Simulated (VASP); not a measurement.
# Ba16Ti16O47 (a cell with a defect) in VASP: single point with PBE

Aim: the single point of Ba16Ti16O47 (a cell with a defect) with PBE.

All numbers are computed with VASP 6.6.1; they aren't measurements. Logs are shortened: lines on timing, memory, paths and dates and some standing lists are left out, and cuts for length are marked.

## Step 1: The cell of the first run

The cell holds a defect, 79 atoms: a = 11.587 Å, b = 11.587 Å, c = 11.270 Å, α = 60.90°, β = 60.90°, γ = 58.20°.

## Step 2: Single point, PBE

INCAR reads:

```
PREC = Accurate
ENCUT = 520
EDIFF = 1E-6
ISMEAR = -1
SIGMA = 0.01
LREAL = Auto
LASPH = T
NELM = 120
ALGO = Normal
ISIF = 2
LWAVE = F
LCHARG = F
GGA = PE
NBANDS = 362
NELECT = 632.0
GGA_COMPAT = F
```

KPOINTS reads:

```
Automatic mesh
0
Gamma
  1 1 1
```

POSCAR reads:

```
Ba16Ti16O47
1.0
    0.0000000000      7.9691230600      8.4107998800
    7.9691230600      0.0000000000      8.4107998800
    7.9691230600      7.9691230600      0.0000000000
Ba Ti O
16 16 47
Direct
    0.1410539101      0.1437766689      0.1210660226
    0.3987602819      0.4002141433      0.3456065644
    0.1500934586      0.1401448106      0.6047461837
    0.3976871825      0.4003823348      0.8559592884
    0.1498720428      0.6534200455      0.0951845318
    0.3975879426      0.9005003672      0.3539207184
    0.1417205991      0.6520888001      0.6039064862
    0.4003564711      0.8906191977      0.8570187664
    0.6452778986      0.1533536341      0.1045151407
    0.8994447494      0.3967840464      0.3556084007
    0.6472548578      0.1463588407      0.6046045909
    0.8871331070      0.4001864291      0.8636054491
    0.6481699956      0.6512508866      0.1022945104
    0.8944193235      0.9040171173      0.3539345952
    0.6508738760      0.6473920625      0.6053464038
    0.8996256326      0.8996701795      0.8504069488
    0.0251328386      0.0261323212      0.4838454981
    0.2705257986      0.2831850334      0.2268078440
    0.0208767054      0.0257590493      0.9852552040
    0.2549711037      0.2519307440      0.7686378855
    0.0176661986      0.5440562378      0.4566546234
    0.2782045944      0.7753501360      0.2331160327
    0.0182178683      0.5337538902      0.9762655824
    0.2789381252      0.7751821875      0.7283147355
    0.5196956617      0.0326666661      0.4759278141
    0.7705622359      0.2799896885      0.2362833027
    0.5260611836      0.0319427003      0.9789135683
    0.7789455013      0.2763258316      0.7307169684
    0.5339465177      0.5344771909      0.4721260375
    0.7723847841      0.7893639422      0.2180989793
    0.5267270567      0.5290574260      0.9789401177
    0.7700196213      0.7834709131      0.7261635736
    0.1409662796      0.3849448184      0.1233698317
    0.3948274833      0.1336480557      0.3612825622
    0.1467415497      0.3827520851      0.3744618460
    0.3938213845      0.1371049321      0.1085266117
    0.1336840417      0.1341584979      0.3688007323
    0.3835232937      0.3852771881      0.1153893181
    0.2595313172      0.3916823697      0.6049474903
    0.4016774269      0.1462080377      0.8499383312
    0.1361848955      0.3751202195      0.8814125163
    0.3983709926      0.1164897890      0.6170845273
    0.1345465340      0.1467954351      0.8531556185
    0.1391690731      0.8974487426      0.0977863592
    0.3920517211      0.6404366419      0.3544236382
    0.1401250899      0.8898606574      0.3542311862
    0.3913917385      0.6407614602      0.1022172785
    0.1372571261      0.6396732602      0.3566240664
    0.3841156851      0.8857804190      0.1142764178
    0.1396808559      0.8910482215      0.6054257205
    0.3918943566      0.6384207292      0.8540954374
    0.1453404356      0.8895981106      0.8504244610
    0.3883776751      0.6319068546      0.6057342165
    0.1363773642      0.6303438861      0.8668360307
    0.3911949335      0.8768156186      0.6107936090
    0.6406587173      0.3911085491      0.1040579793
    0.8868041999      0.1416568411      0.3567050201
    0.6321181123      0.3901450639      0.3628121881
    0.8931572238      0.1405903536      0.1020867874
    0.6349984169      0.1353180920      0.3667715319
    0.8780686510      0.3865431757      0.1234320085
    0.6327685633      0.3893314893      0.6057934373
    0.8903696981      0.1407294986      0.8538298701
    0.6416541123      0.3894885999      0.8541846281
    0.8884672257      0.1384412875      0.6066454624
    0.6370532179      0.1339268425      0.8673882256
    0.8891614158      0.3820022253      0.6144621209
    0.6446971764      0.8889190294      0.1061826826
    0.8958208742      0.6424790717      0.3534456919
    0.6494395292      0.8855446797      0.3528356195
    0.8935225732      0.6380799122      0.1102164756
    0.6409219392      0.6391325328      0.3626943859
    0.8890195823      0.8917464820      0.1073201580
    0.6538712772      0.8758074910      0.6081727300
    0.8938987027      0.6339049763      0.8635640564
    0.6439378337      0.8873431602      0.8568761090
    0.9113056548      0.6176316857      0.6109167915
    0.6368811681      0.6350266353      0.8639917523
    0.8852550041      0.8847560784      0.6147675091
```

Potentials or basis: VASP PAW PBE potentials, release 64 (Ba_sv, Ti_sv, O).

On the command line:

```sh
$ cat potpaw_PBE.64/Ba_sv/POTCAR potpaw_PBE.64/Ti_sv/POTCAR potpaw_PBE.64/O/POTCAR > POTCAR
$ mpirun -np 1 vasp_gam > vasp.out
```

OUTCAR:

```text
PREC = Accurate
   ENCUT = 520
   EDIFF = 1E-6
   ISMEAR = -1
   LREAL = Auto
   LASPH = T
   NELM = 120
   ISIF = 2
   GGA = PE
   NELECT = 632.0

 ion  position               nearest neighbor table
   1  0.141  0.144  0.121-  37 2.70  41 2.73  33 2.81  36 2.82  49 2.83  46 2.84  57 2.85  61 2.86
                            59 3.00  44 3.00  43 3.04  40 3.08  20 3.30  17 3.40  22 3.45  26 3.47
   2  0.399  0.400  0.346-  39 2.54  58 2.74  38 2.78  45 2.79  56 2.80  47 2.80  48 2.83  60 2.84
                            35 2.88  34 3.03  42 3.22  18 3.42  31 3.45  25 3.45  26 3.49  22 3.52
   3  0.150  0.140  0.605-  35 2.74  43 2.75  37 2.79  42 2.81  34 2.83  67 2.84  55 2.85  52 2.88
                            50 2.95  63 2.95  65 3.03  17 3.37  24 3.42  28 3.48  25 3.48  18 3.55
   4  0.398  0.400  0.856-  51 2.71  64 2.75  38 2.77  54 2.78  53 2.79  62 2.81  66 2.86  40 2.95
                            36 3.00  33 3.05  41 3.06  27 3.45  18 3.48  24 3.52  23 3.55  31 3.57
   5  0.150  0.653  0.095-  47 2.76  44 2.78  52 2.78  51 2.79  54 2.80  48 2.81  73 2.82  38 2.84
                            69 2.98  71 2.99  33 3.02  35 3.19  21 3.39  24 3.44  18 3.47  23 3.47
   6  0.398  0.901  0.354-  34 2.73  55 2.74  36 2.79  37 2.82  70 2.82  72 2.85  68 2.86  49 2.87
                            50 2.96  53 3.04  45 3.04  46 3.05  22 3.43  29 3.43  17 3.49  24 3.51
   7  0.142  0.652  0.604-  39 2.57  53 2.75  79 2.76  50 2.76  54 2.82  46 2.82  77 2.86  48 2.89
                            45 2.89  75 2.95  41 3.22  32 3.48  22 3.49  23 3.49  17 3.51  21 3.55
   8  0.400  0.891  0.857-  42 2.70  78 2.78  49 2.79  76 2.80  47 2.88  74 2.91  55 2.91  44 2.91
                            40 2.93  43 2.94  51 2.99  52 3.00  31 3.39  20 3.39  24 3.42  32 3.48
   9  0.645  0.153  0.105-  56 2.72  59 2.78  38 2.79  60 2.81  64 2.82  66 2.84  73 2.85  63 2.87
[... 7 lines left out ...]
  13  0.648  0.651  0.102-  68 2.75  76 2.79  61 2.80  75 2.80  71 2.81  49 2.82  72 2.83  78 2.85
                            45 2.96  58 3.04  47 3.04  56 3.05  31 3.44  29 3.46  22 3.47  23 3.47
  14  0.894  0.904  0.354-  57 2.72  46 2.77  60 2.78  79 2.79  59 2.83  48 2.87  73 2.88  74 2.89
                            44 2.90  70 2.96  69 3.02  77 3.16  21 3.38  19 3.46  32 3.49  30 3.49
  15  0.651  0.647  0.605-  74 2.68  55 2.77  78 2.78  70 2.84  72 2.84  67 2.85  69 2.88  77 2.88
                            64 2.95  51 2.96  62 3.10  53 3.14  29 3.40  21 3.46  28 3.48  24 3.49
  16  0.900  0.900  0.850-  63 2.76  52 2.79  65 2.79  73 2.80  50 2.81  66 2.81  79 2.83  54 2.86
                            68 2.97  76 3.00  71 3.03  75 3.04  23 3.43  17 3.44  30 3.45  32 3.47
  17  0.025  0.026  0.484-  37 1.82  65 1.89  50 1.89  57 2.13  46 2.13  79 2.37   3 3.37   1 3.40
                            16 3.44  10 3.47   6 3.49   7 3.51  11 3.55  14 3.59
  18  0.271  0.283  0.227-  38 1.81  33 1.87  35 1.99  34 2.08  36 2.12  37 2.41   2 3.42   5 3.47
                             4 3.48  10 3.49   9 3.51   1 3.53   3 3.55   6 3.59
  19  0.021  0.026  0.985-  44 1.85  59 1.85  43 1.98  63 2.10  52 2.16  73 2.24  14 3.46   5 3.49
                             1 3.50  12 3.51   9 3.52   8 3.55   3 3.56  16 3.58
  20  0.255  0.252  0.769-  39 1.77  40 1.86  41 1.88  43 1.93  42 2.29   1 3.30   8 3.39  12 3.45
                             3 3.57   4 3.59  11 3.71   7 3.77
  21  0.018  0.544  0.457-  69 1.80  48 1.82  77 1.88  35 1.99  14 3.38   5 3.39  10 3.46  15 3.46
                             7 3.55   2 3.57   3 3.79  12 3.82
  22  0.278  0.775  0.233-  49 1.82  45 1.89  46 1.89  47 2.13  44 2.19  48 2.33   6 3.43   1 3.45
                            13 3.47   7 3.49   8 3.52   2 3.52  14 3.60   5 3.64
  23  0.018  0.534  0.976-  54 1.81  75 1.90  71 1.91  41 2.06  33 2.16  61 2.42  16 3.43  13 3.47
                             5 3.47   7 3.49  12 3.55   4 3.55  10 3.56   1 3.66
  24  0.279  0.775  0.728-  55 1.80  52 1.89  51 1.92  50 2.10  53 2.14  54 2.42   3 3.42   8 3.42
                             5 3.44  15 3.49   6 3.51   4 3.52  16 3.56   7 3.61
  25  0.520  0.033  0.476-  42 1.83  60 1.83  34 1.92  74 2.14  70 2.16  55 2.40   2 3.45  11 3.47
                             3 3.48   9 3.48  14 3.51   6 3.53   8 3.58  15 3.61
  26  0.771  0.280  0.236-  61 1.80  57 1.90  58 1.90  56 2.10  59 2.19  60 2.36  10 3.42  11 3.46
                             1 3.47  13 3.48  12 3.49   2 3.49  14 3.53   9 3.60
  27  0.526  0.032  0.979-  66 1.79  36 1.88  68 1.97  40 2.02  76 2.14  49 2.43   9 3.43   4 3.45
                            16 3.50  11 3.51   6 3.52  13 3.57   1 3.62   8 3.65
  28  0.779  0.276  0.731-  67 1.82  63 1.88  64 1.90  65 2.10  62 2.18  66 2.39  12 3.42   3 3.48
                            15 3.48   9 3.51  10 3.51  16 3.54   4 3.58  11 3.64
  29  0.534  0.534  0.472-  72 1.78  53 1.89  62 1.90  58 2.06  45 2.09  15 3.40  10 3.42   6 3.43
                            13 3.46   4 3.61  11 3.65   7 3.69   2 3.72
  30  0.772  0.789  0.218-  73 1.84  70 1.86  68 1.93  69 2.07  71 2.08  72 2.37   9 3.41  16 3.45
                            14 3.49   6 3.52   5 3.54  13 3.55  15 3.64  10 3.68
  31  0.527  0.529  0.979-  78 1.82  47 1.89  56 1.92  51 2.08  64 2.12  38 2.42  12 3.38   8 3.39
[... 313 lines left out ...]
   LSORBIT =      F    spin-orbit coupling
   LASPH  =      T    aspherical Exc in radial PAW
   ENCUT  =  520.0 eV  38.22 Ry    6.18 a.u.  21.54 21.54 20.95*2*pi/ulx,y,z
   NELM   =    120;   NELMIN=  2; NELMDL= -5     # of ELM steps
   EDIFF  = 0.1E-05   stopping-criterion for ELM
   LREAL  =      T    real-space projection
   EDIFFG = 0.1E-04   stopping-criterion for IOM
   NSW    =      0    number of steps for IOM
   IBRION =     -1    ionic relax: 0-MD 1-quasi-New 2-CG
   NFREE  =      0    steps in history (QN), initial steepest desc. (CG)
   ISIF   =      2    stress and relaxation
   ISYM   =      2    0-nonsym 1-usesym 2-fastsym
   POTIM  = 0.5000    time-step for ionic-motion
   TEBEG  =    0.0;   TEEND  =   0.0 temperature during run
   PSTRESS=    0.0 pullay stress
   NELECT =     632.0000    total number of electrons
   NUPDOWN=      -1.0000    fix difference up-down
   EMIN   =  10.00;   EMAX   =-10.00  energy-range for DOS
   EFERMI =   0.00;   METHOD = LEGACY
   ISMEAR =    -1;   SIGMA  =   0.01  broadening in eV -4-tet -1-fermi 0-gaus
   EFERMI_NEDOS =   21; number of points for ismear=-14 and -15
   IALGO  =     38    algorithm
   IMIX   =      4    mixing-type and parameters
     AMIX     =   0.40;   BMIX     =  1.00
     AMIX_MAG =   1.60;   BMIX_MAG =  1.00
  volume/ion in A,a.u.               =      13.52        91.26
  Fermi-wavevector in a.u.,A,eV,Ry     =   1.374309  2.597068 25.697668  1.888725
  Thomas-Fermi vector in A             =   2.499747
   LORBIT       =      0    0 simple, 1 ext, 2 COOP (PROOUT), +10 PAW based schemes
   GGA     = PE    functional components
   LHFCALC =     F    Hartree Fock is set to
   AEXX    =    0.0000 exact exchange contribution
   IVDW    =     0    specifies the selected vdW correction
   LEPSILON=     F    determine dielectric tensor
   LRPA    =     F    only Hartree local field effects (RPA)
 non-spin polarized calculation
  energy-cutoff  :      520.00
  volume of cell :     1068.29
 maximum number of plane-waves:     14416
 NGX is ok and might be reduce to    90
   NGX = 43   NGY = 43   NGZ = 41

 number of electron     631.9999994 magnetization

 Free energy of the ion-electron system (eV)
  ---------------------------------------------------
  ext. energy  EPLUGINS =         0.00000000
  ---------------------------------------------------
  free energy    TOTEN  =      -640.40262458 eV

  energy without entropy =     -640.40262458  energy(sigma->0) =     -640.40262458

 E-fermi :   3.9844     XC(G=0): -10.9155

 val. band max:        3.6131097359   @ k =   0.0000   0.0000   0.0000
 cond. band min:       5.9343797369   @ k =   0.0000   0.0000   0.0000
 fundamental gap:      2.3212700010
 Fermi energy:         3.9844009414

 k-point     1 :       0.0000    0.0000    0.0000
  band No.  band energies     occupation
      1     -53.0708      2.00000
      2     -52.9526      2.00000
      3     -52.9340      2.00000
      4     -52.8904      2.00000
      5     -52.8234      2.00000
      6     -52.8051      2.00000
[... 320 lines left out ...]
    327       6.7963      0.00000
    328       6.8149      0.00000
 [bands above 328 left out]

------------------------ aborting loop because EDIFF is reached ----------------------------------------

  FORCE on cell =-STRESS in cart. coord.  units (eV):
  Direction    XX          YY          ZZ          XY          YZ          ZX
  --------------------------------------------------------------------------------------
  -------------------------------------------------------------------------------------
  Total       15.5424089     17.4042582      5.6173996      0.8945495     -1.6708296      3.6974767
  in kB       23.3099075     26.1022376      8.4247601      1.3416110     -2.5058461      5.5453334
  external PRESSURE =      19.2789684 kB  Pullay stress =       0.0000000 kB

 VOLUME and BASIS-vectors are now :
 -----------------------------------------------------------------------------
  energy-cutoff  :      520.00
  volume of cell :     1068.29
      direct lattice vectors                 reciprocal lattice vectors
     0.000000000  7.969123060  8.410799880    -0.062742161  0.062742161  0.059447378
     7.969123060  0.000000000  8.410799880     0.062742161 -0.062742161  0.059447378
     7.969123060  7.969123060  0.000000000     0.062742161  0.062742161 -0.059447378

 POSITION                                       TOTAL-FORCE (eV/Angst)
 -----------------------------------------------------------------------------------
      2.11056      2.08887      2.39565        -0.047315     -0.027880     -0.017388
      5.94354      5.93195      6.72001        -0.054844     -0.030264     -0.003842
      5.93613      6.01541      2.44114         0.031349     -0.006700     -0.007194
     10.01194      9.99046      6.71240        -0.042003     -0.033978     -0.070342
      5.96572      1.95289      6.75633        -0.003002      0.000749     -0.051361
      9.99664      5.98887     10.91796        -0.038680     -0.011131     -0.048922
[... 71 lines left out ...]
     11.94586     11.96064     10.69776         0.014678      0.000206      0.067594
     11.94989     11.95386     14.88721         0.014543      0.005480      0.070230
 -----------------------------------------------------------------------------------
    total drift:                               -0.047694      0.013258      0.031885

  FREE ENERGIE OF THE ION-ELECTRON SYSTEM (eV)
  ---------------------------------------------------
  free  energy   TOTEN  =      -640.4026245838 eV

  energy  without entropy=     -640.4026245838  energy(sigma->0) =     -640.40262458
```

It took 33 min on 1 thread of Intel Xeon 8259CL, shared host; peak memory 1.3 GiB.

Results:

```yaml
Free_energy: -640.4026 eV
Largest_force: 0.116 eV/Å
```

Forces in eV/Å, atoms in the order of the input:
```
Ba  -0.047 -0.028 -0.017
Ba  -0.055 -0.030 -0.004
Ba   0.031 -0.007 -0.007
Ba  -0.042 -0.034 -0.070
Ba  -0.003  0.001 -0.051
Ba  -0.039 -0.011 -0.049
Ba   0.034 -0.025  0.004
Ba   0.016 -0.015 -0.028
Ba  -0.024 -0.004 -0.040
Ba   0.017 -0.003 -0.037
Ba   0.008 -0.036 -0.055
Ba  -0.060  0.010 -0.015
Ba   0.002 -0.006 -0.051
Ba  -0.034 -0.005 -0.041
Ba  -0.041 -0.002 -0.043
Ba  -0.012 -0.003 -0.047
Ti  -0.051 -0.057 -0.067
Ti  -0.021  0.039 -0.087
Ti  -0.061 -0.064 -0.024
Ti  -0.041 -0.002 -0.027
Ti  -0.034  0.088 -0.060
Ti  -0.049 -0.049 -0.090
Ti  -0.035  0.049 -0.074
Ti  -0.040 -0.017 -0.096
Ti  -0.065  0.024 -0.058
Ti  -0.044 -0.027 -0.086
Ti  -0.065 -0.001 -0.096
Ti  -0.033 -0.046 -0.093
Ti  -0.026 -0.039 -0.093
Ti  -0.056  0.011 -0.059
Ti  -0.034 -0.039 -0.070
Ti  -0.058  0.038 -0.073
O   -0.010 -0.056  0.037
O    0.016 -0.026  0.035
O    0.026 -0.022  0.021
O    0.046 -0.003  0.018
O    0.009  0.014  0.074
O    0.008 -0.003  0.076
O    0.001  0.045 -0.062
O    0.014  0.025 -0.012
O    0.027 -0.017  0.047
O    0.077 -0.018  0.046
O    0.011  0.024 -0.002
O    0.014  0.059  0.016
O    0.008  0.055  0.011
O    0.031  0.026  0.008
O    0.042  0.019  0.015
O    0.011  0.010  0.045
O    0.011  0.001  0.084
O    0.001  0.051  0.036
O    0.015  0.025  0.043
O    0.048  0.009  0.021
O    0.023  0.003  0.036
O    0.002 -0.013  0.059
O    0.024  0.008  0.086
O    0.011  0.040  0.038
O    0.014  0.032  0.036
O    0.042  0.011  0.033
O    0.053  0.012  0.018
O    0.010 -0.005  0.048
O   -0.006  0.005  0.085
O    0.008  0.031  0.028
O    0.013  0.046  0.018
O    0.030  0.008  0.024
O    0.036  0.007  0.029
O    0.002  0.002  0.071
O    0.007  0.011  0.090
O    0.019 -0.004  0.023
O    0.005 -0.059  0.010
O    0.055  0.004  0.010
O    0.035  0.004  0.020
O    0.001  0.001  0.092
O    0.012  0.013  0.048
O    0.035 -0.045  0.033
O    0.005 -0.034  0.032
O    0.056  0.003  0.024
O    0.030 -0.017  0.018
O    0.015  0.000  0.068
O    0.015  0.005  0.070
```

Caveat: the k points lie up to 0.67 Å⁻¹ apart; the cell carries a net charge on a neutralising background, which shifts energy and pressure; the cell is charged against a uniform background, so pressure and absolute levels hang on convention; spin-orbit coupling is left out, which moves the levels of the heavy elements.
